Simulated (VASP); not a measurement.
# Al (P6_3/mmc) in VASP: a series of runs

Al is run at these levels: PBE+D3(BJ); tasks: phonons, elastic constants.

Everything below comes from runs of VASP 6.6.1. Logs are shortened: lines on timing, memory, paths and dates and some standing lists are left out, and cuts for length are marked.

### Step 1. The cell of the first run

It takes space group P6_3/mmc (No. 194, hexagonal). The conventional cell has a = 2.600 Å, b = 2.600 Å, c = 8.512 Å, α = 90.00°, β = 90.00°, γ = 120.00°. Within 3.4 Å of Al (site symmetry -3m) lie 12 Al at 2.60 Å. Within 3.4 Å of Al (site symmetry -6m2) lie 12 Al at 2.60 Å.

This isn't the form of Al at room conditions, which is fcc.

### Step 2. Phonons, PBE+D3(BJ)

File INCAR:

```
PREC = Accurate
ENCUT = 520
EDIFF = 1E-8
ISMEAR = -1
SIGMA = 0.15
LREAL = False
LASPH = True
NELM = 100
ALGO = Fast
ISIF = 2
LWAVE = False
LCHARG = False
GGA = PE
IVDW = 12
IBRION = 6
NFREE = 2
POTIM = 0.015
NSW = 1
```

File KPOINTS:

```
Automatic mesh
0
Gamma
  18 18 6
```

File POSCAR:

```
Al
1.0
    2.5995415600      0.0000000000      0.0000000000
   -1.2997707800      2.2512690291      0.0000000000
    0.0000000000      0.0000000000      8.5117214211
Al
4
Direct
    0.0000000000      0.0000000000      0.0000000000
    0.3333333333      0.6666666667      0.2500000000
    0.0000000000      0.0000000000      0.5000000000
    0.6666666667      0.3333333333      0.7500000000
```

Potentials or basis: VASP PAW PBE potentials, release 64 (Al).

On the command line:

```
cat potpaw_PBE.64/Al/POTCAR > POTCAR
mpirun -np 1 vasp_std > vasp.out
```

OUTCAR:

```text
PREC = Accurate
   ENCUT = 520
   EDIFF = 1E-8
   ISMEAR = -1
   LREAL = False
   LASPH = True
   NELM = 100
   ISIF = 2
   GGA = PE
   IVDW = 12
   IBRION = 6
   NFREE = 2
   POTIM = 0.015
   NSW = 1
 IVDW          = 12

 ion  position               nearest neighbor table
   1  0.000  0.000  0.000-   2 2.60   4 2.60   2 2.60   4 2.60   4 2.60   2 2.60
   2  0.333  0.667  0.250-   1 2.60   3 2.60   1 2.60   3 2.60   1 2.60   3 2.60
   3  0.000  0.000  0.500-   2 2.60   4 2.60   2 2.60   4 2.60   4 2.60   2 2.60
   4  0.667  0.333  0.750-   1 2.60   3 2.60   1 2.60   3 2.60   1 2.60   3 2.60

  LATTYP: Found a hexagonal cell.
 ALAT       =     2.5995415600
 C/A-ratio  =     3.2743163456

  Lattice vectors:

 A1 = (   2.5995415600,   0.0000000000,   0.0000000000)
 A2 = (  -1.2997707800,   2.2512690291,   0.0000000000)
 A3 = (   0.0000000000,   0.0000000000,   8.5117214211)

Analysis of symmetry for initial positions (statically):
=====================================================================
 Subroutine PRICEL returns:
 Original cell was already a primitive cell.

 Routine SETGRP: Setting up the symmetry group for a
 hexagonal supercell.

 Subroutine GETGRP returns: Found 24 space group operations
 (whereof 12 operations were pure point group operations)
 out of a pool of 24 trial point group operations.

The static configuration has the point symmetry D_3d.
 The point group associated with its full space group is D_6h.

Analysis of symmetry for dynamics (positions and initial velocities):
=====================================================================
 Subroutine PRICEL returns:
 Original cell was already a primitive cell.

 Routine SETGRP: Setting up the symmetry group for a
 hexagonal supercell.

 Subroutine GETGRP returns: Found 24 space group operations
 (whereof 12 operations were pure point group operations)
 out of a pool of 24 trial point group operations.

The dynamic configuration has the point symmetry D_3d.
 The point group associated with its full space group is D_6h.

 Subroutine INISYM returns: Found 24 space group operations
 (whereof 12 operations are pure point group operations),
 and found     1 'primitive' translations

----------------------------------------------------------------------------------------

                                     Primitive cell

  volume of cell :      49.8129

  direct lattice vectors                    reciprocal lattice vectors
     2.599541560  0.000000000  0.000000000     0.384683213  0.222096957  0.000000000
    -1.299770780  2.251269029  0.000000000     0.000000000  0.444193913  0.000000000
     0.000000000  0.000000000  8.511721421     0.000000000  0.000000000  0.117485048

  length of vectors
     2.599541560  2.599541560  8.511721421     0.444193913  0.444193913  0.117485048

  position of ions in fractional coordinates (direct lattice)
     0.000000000  0.000000000  0.000000000
     0.333333333  0.666666667  0.250000000
     0.000000000  0.000000000  0.500000000
     0.666666667  0.333333333  0.750000000

  ion indices of the primitive-cell ions
   primitive index   ion index
                 1           1
                 2           2
                 3           3
                 4           4

----------------------------------------------------------------------------------------

 KPOINTS: Automatic mesh

Automatic generation of k-mesh.
 Grid dimensions read from file:
 generate k-points for:   18   18    6

 Generating k-lattice:

  Cartesian coordinates                     Fractional coordinates (reciprocal lattice)
     0.021371290  0.012338720  0.000000000     0.055555556  0.000000000  0.000000000
     0.000000000  0.024677440  0.000000000     0.000000000  0.055555556  0.000000000
     0.000000000  0.000000000  0.019580841     0.000000000  0.000000000  0.166666667

  Length of vectors
     0.024677440  0.024677440  0.019580841

  Shift w.r.t. Gamma in fractional coordinates (k-lattice)
     0.000000000  0.000000000  0.000000000

 Subroutine IBZKPT returns following result:
 ===========================================

 Found    148 irreducible k-points:

 Following reciprocal coordinates:
            Coordinates               Weight
  0.000000  0.000000  0.000000      1.000000
  0.055556  0.000000  0.000000      6.000000
  0.111111  0.000000  0.000000      6.000000
  0.166667  0.000000  0.000000      6.000000
  0.222222  0.000000  0.000000      6.000000
  0.277778  0.000000  0.000000      6.000000
[... 16 lines left out ...]
  0.333333  0.111111  0.000000     12.000000
  0.388889  0.111111  0.000000     12.000000
 [... further k-points ...]
   k-points           NKPTS =    148   k-points in BZ     NKDIM =    148   number of bands    NBANDS=     10
   number of dos      NEDOS =    301   number of ions     NIONS =      4
   total plane-waves  NPLWV =  25600
   dimension x,y,z NGX =    20 NGY =   20 NGZ =   64
   dimension x,y,z NGXF=    40 NGYF=   40 NGZF=  128
   ions per type =               4
   NGX,Y,Z   is equivalent  to a cutoff of  12.79, 12.79, 12.50 a.u.
   NGXF,Y,Z  is equivalent  to a cutoff of  25.58, 25.58, 25.00 a.u.
 SYSTEM =  unknown system
   PREC   = accura    normal or accurate (medium, high low for compatibility)
   ISTART =      0    job   : 0-new  1-cont  2-samecut
   ICHARG =      2    charge: 1-file 2-atom 10-const
   ISPIN  =      1    spin polarized calculation?
   LNONCOLLINEAR =      F non collinear calculations
   LSORBIT =      F    spin-orbit coupling
   LASPH  =      T    aspherical Exc in radial PAW
   ENCUT  =  520.0 eV  38.22 Ry    6.18 a.u.   4.83  4.83 15.83*2*pi/ulx,y,z
   NELM   =    100;   NELMIN=  2; NELMDL= -5     # of ELM steps
   EDIFF  = 0.1E-07   stopping-criterion for ELM
   LREAL  =      F    real-space projection
   EDIFFG = 0.1E-06   stopping-criterion for IOM
   NSW    =     85    number of steps for IOM
   IBRION =      6    ionic relax: 0-MD 1-quasi-New 2-CG
   NFREE  =      2    steps in history (QN), initial steepest desc. (CG)
   ISIF   =      2    stress and relaxation
   ISYM   =      2    0-nonsym 1-usesym 2-fastsym
   POTIM  = 0.0150    time-step for ionic-motion
   TEBEG  =    0.0;   TEEND  =   0.0 temperature during run
   PSTRESS=    0.0 pullay stress
   NELECT =      12.0000    total number of electrons
   NUPDOWN=      -1.0000    fix difference up-down
   EMIN   =  10.00;   EMAX   =-10.00  energy-range for DOS
   EFERMI =   0.00;   METHOD = LEGACY
   ISMEAR =    -1;   SIGMA  =   0.15  broadening in eV -4-tet -1-fermi 0-gaus
   EFERMI_NEDOS =   21; number of points for ismear=-14 and -15
   IALGO  =     68    algorithm
   IMIX   =      4    mixing-type and parameters
     AMIX     =   0.40;   BMIX     =  1.00
     AMIX_MAG =   1.60;   BMIX_MAG =  1.00
  volume/ion in A,a.u.               =      12.45        84.04
  Fermi-wavevector in a.u.,A,eV,Ry     =   1.018642  1.924953 14.117822  1.037631
  Thomas-Fermi vector in A             =   2.152111
   LORBIT       =      0    0 simple, 1 ext, 2 COOP (PROOUT), +10 PAW based schemes
   GGA     = PE    functional components
   LHFCALC =     F    Hartree Fock is set to
   AEXX    =    0.0000 exact exchange contribution
   IVDW    =    12    specifies the selected vdW correction
   LEPSILON=     F    determine dielectric tensor
   LRPA    =     F    only Hartree local field effects (RPA)
 finite differences with symmetry
 non-spin polarized calculation
 RMM-DIIS sequential band-by-band and
  energy-cutoff  :      520.00
  volume of cell :       49.81
 maximum number of plane-waves:      1374
 NGX is ok and might be reduce to    20

--------------------------------------- Ionic step        1  -------------------------------------------

 number of electron      12.0000000 magnetization

 Free energy of the ion-electron system (eV)
  ---------------------------------------------------
  ext. energy  EPLUGINS =         0.00000000
  ---------------------------------------------------
  free energy    TOTEN  =       -13.35569570 eV

  energy without entropy =      -13.26256235  energy(sigma->0) =      -13.30912903

------------------------ aborting loop because EDIFF is reached ----------------------------------------

 Edisp (eV)   -1.80328

 E8    (eV) :    -0.8102
[... 327 lines left out ...]
--------------------------------------- Ionic step        9  -------------------------------------------

 number of electron      12.0000000 magnetization

 Free energy of the ion-electron system (eV)
  ---------------------------------------------------
  ext. energy  EPLUGINS =         0.00000000
  ---------------------------------------------------
  free energy    TOTEN  =       -13.35423200 eV

  energy without entropy =      -13.26110696  energy(sigma->0) =      -13.30766948

 E-fermi :  11.2197     XC(G=0): -11.2623

 val. band max:       11.2125268598   @ k =   0.1667   0.0556   0.5000
 cond. band min:      11.2310678674   @ k =   0.3889   0.1111   0.5000
 fundamental gap:      0.0185410076
 Fermi energy:        11.2197426031

 k-point     1 :       0.0000    0.0000    0.0000
  band No.  band energies     occupation
      1      -1.9516      2.00000
      2       0.0451      2.00000
      3       0.0915      2.00000
      4       5.4881      2.00000
      5       6.4314      2.00000
      6      15.2409      0.00000
      7      15.2634      0.00000
      8      23.9732      0.00000
      9      23.9735      0.00000
     10      24.2061      0.00000
[... 287 lines left out ...]
 k-point    24 :       0.3889    0.1111    0.0000
  band No.  band energies     occupation
      1       3.8980      2.00000
      2       5.7184      2.00000
      3       5.7718      2.00000
      4       6.9209      2.00000
      5       8.8946      2.00000
      6       8.9759      2.00000
      7      10.9850      1.65411
      8      12.0722      0.00678
      9      13.8798      0.00000
     10      13.9203      0.00000

 [... further k-points ...]

------------------------ aborting loop because EDIFF is reached ----------------------------------------

 Edisp (eV)   -1.80328

 E8    (eV) :    -0.8102
[... 27 lines left out ...]
  FREE ENERGIE OF THE ION-ELECTRON SYSTEM (eV)
  ---------------------------------------------------
  free  energy   TOTEN  =       -15.1575151322 eV

  energy  without entropy=      -15.0643900898  energy(sigma->0) =      -15.11095261

 INTERNAL STRAIN TENSORS FROM DISPLACED ATOMS
 ============================================

 INTERNAL STRAIN TENSOR FOR ION    1 for displacements in x,y,z  (eV/Angst):
          X           Y           Z          XY          YZ          ZX
  --------------------------------------------------------------------------------
  x     0.00000     0.00000     0.00000     0.00000     0.00000     0.00000
  y     0.00000     0.00000     0.00000     0.00000     0.00000     0.00000
  z     0.00000     0.00000     0.00000     0.00000     0.00000     0.00000

 INTERNAL STRAIN TENSOR FOR ION    4 for displacements in x,y,z  (eV/Angst):
          X           Y           Z          XY          YZ          ZX
  --------------------------------------------------------------------------------
  x     0.00000     0.00000     0.00000    -1.85123     0.00000     0.00000
  y    -1.85123     1.85123    -0.00000     0.00000     0.00000     0.00000
  z    -0.00000     0.00000     0.00000     0.00000    -0.00000     0.00000

 Eigenvectors and eigenvalues of the dynamical matrix
 ----------------------------------------------------

   1 f  =   15.284105 THz    96.032865 2PiTHz  509.822869 cm-1    63.209951 meV
             X         Y         Z           dx          dy          dz
      0.000000  0.000000  0.000000     0.000000    0.000000   -0.500016
     -0.000000  1.500846  2.127930    -0.000000   -0.000000    0.499984
      0.000000  0.000000  4.255861     0.000000    0.000000   -0.500016
      1.299771  0.750423  6.383791    -0.000000   -0.000000    0.499984
[... 50 lines left out ...]
   9 f  =    4.510586 THz    28.340845 2PiTHz  150.456940 cm-1    18.654275 meV
             X         Y         Z           dx          dy          dz
      0.000000  0.000000  0.000000    -0.000001   -0.707107   -0.000000
     -0.000000  1.500846  2.127930    -0.000000    0.000000   -0.000000
      0.000000  0.000000  4.255861     0.000001    0.707107    0.000000
      1.299771  0.750423  6.383791    -0.000000    0.000000    0.000000

  10 f/i=    0.000499 THz     0.003138 2PiTHz    0.016661 cm-1     0.002066 meV
             X         Y         Z           dx          dy          dz
      0.000000  0.000000  0.000000    -0.000003    0.000005    0.499984
     -0.000000  1.500846  2.127930    -0.000003    0.000005    0.500016
      0.000000  0.000000  4.255861    -0.000003    0.000005    0.499984
      1.299771  0.750423  6.383791    -0.000003    0.000005    0.500016

  11 f/i=    0.000501 THz     0.003146 2PiTHz    0.016702 cm-1     0.002071 meV
             X         Y         Z           dx          dy          dz
      0.000000  0.000000  0.000000     0.484466    0.123519    0.000001
     -0.000000  1.500846  2.127930     0.484536    0.123537    0.000001
      0.000000  0.000000  4.255861     0.484466    0.123519    0.000001
      1.299771  0.750423  6.383791     0.484536    0.123537    0.000001

  12 f/i=    0.000501 THz     0.003146 2PiTHz    0.016702 cm-1     0.002071 meV
             X         Y         Z           dx          dy          dz
      0.000000  0.000000  0.000000    -0.123519    0.484466   -0.000006
     -0.000000  1.500846  2.127930    -0.123537    0.484536   -0.000006
      0.000000  0.000000  4.255861    -0.123519    0.484466   -0.000006
      1.299771  0.750423  6.383791    -0.123537    0.484536   -0.000006

 ELASTIC MODULI CONTR FROM IONIC RELAXATION (kBar)
 Direction    XX          YY          ZZ          XY          YZ          ZX
 --------------------------------------------------------------------------------
 XX         -75.3772     75.3772     -0.0000      0.0000      0.0000      0.0000
 YY          75.3772    -75.3772      0.0000     -0.0000     -0.0000      0.0000
 ZZ          -0.0000      0.0000     -0.0000      0.0000      0.0000      0.0000
 XY           0.0000     -0.0000      0.0000    -75.3772     -0.0000      0.0000
 YZ           0.0000     -0.0000      0.0000     -0.0000     -0.0000      0.0000
 ZX           0.0000      0.0000      0.0000      0.0000      0.0000      0.0000
 --------------------------------------------------------------------------------
```

It took 14 min on 1 thread of Intel Xeon 8259CL, shared host; peak memory 0.55 GiB.

What came out:

```
Highest phonon frequency at Γ : 510 cm⁻¹
Dispersion energy per atom    : -0.451 eV
```

Phonon frequencies in cm⁻¹ (negative: imaginary):
| q point | frequencies |
| --- | --- |
| (0.000, 0.000, 0.000) | 0 0 0 150 150 172 172 232 232 363 363 510 |

Caveat: the cell stands under pressure or tension, which shifts response properties.

### Step 3. Elastic constants, PBE+D3(BJ)

This run uses another cell than the first one, of 14.79 Å³/atom.

File INCAR:

```
  PREC = Accurate
  ENCUT = 600
  EDIFF = 1E-8
  ISMEAR = -1
  SIGMA = 0.15
  LREAL = F
  LASPH = T
  NELM = 60
  ALGO = Fast
  ISIF = 3
  LWAVE = F
  LCHARG = F
  GGA = PE
  IVDW = 12
  NBANDS = 14
  IBRION = 6
  NFREE = 2
  POTIM = 0.015
  NSW = 1
  KPAR = 4
```

KPOINTS is that of step 2.

File POSCAR:

```
Al
1.0
    2.7510089894      0.0000000000      0.0000000000
   -1.3755044947      2.3824436709      0.0000000000
    0.0000000000      0.0000000000      9.0275441869
Al
4
Direct
    0.0000000000      0.0000000000      0.0000000000
    0.3333333333      0.6666666667      0.2500000000
    0.0000000000      0.0000000000      0.5000000000
    0.6666666667      0.3333333333      0.7500000000
```

Potentials or basis: VASP PAW PBE potentials, release 64 (Al).

On the command line:

```
cat potpaw_PBE.64/Al/POTCAR > POTCAR
mpirun -np 4 vasp_std > vasp.out
```

Run time: 37 min. Hardware: 4 MPI ranks of Oxide Virtual Turin-like, shared host; peak memory 0.91 GiB.

The run converged. Its results:

```
Voigt bulk modulus            : 115 GPa
Highest phonon frequency at Γ : 386 cm⁻¹
Dispersion energy per atom    : -0.377 eV
```

Phonon frequencies in cm⁻¹ (negative: imaginary):
```
              q point                                frequencies
(0.000, 0.000, 0.000)  0 0 0 107 107 134 134 176 176 269 272 386
```

Elastic tensor in Voigt notation (GPa, in the Cartesian axes of the cell as first typed):
```
191  88  70   0   0   0
 88 191  70   0   0   0
 70  70 202   0   0   0
  0   0   0  42   0   0
  0   0   0   0  42   0
  0   0   0   0   0  51
```

Clamped-ion elastic tensor (GPa):
```
192  87  70   0   0   0
 87 192  70   0   0   0
 70  70 202   0   0   0
  0   0   0  42   0   0
  0   0   0   0  42   0
  0   0   0   0   0  53
```

Pressure term: the cell is under a pressure of 7.0 GPa, the mean of the first three numbers on OUTCAR's first "in kB" line. VASP's IBRION = 6 tables leave the pressure out of the nine constants of the upper-left block (C11, C12, …, C33). This is a convention, and it matters only for a stressed cell: the moduli and the test of stability need the slopes of stress against strain, which include it. So 7.0 GPa was added to those nine, and the others, such as C44, are unchanged. That makes C11 191 GPa in place of 184, and the Voigt bulk modulus 115 GPa in place of 108.

Caveat: the cell is under stress, which shifts elastic constants.
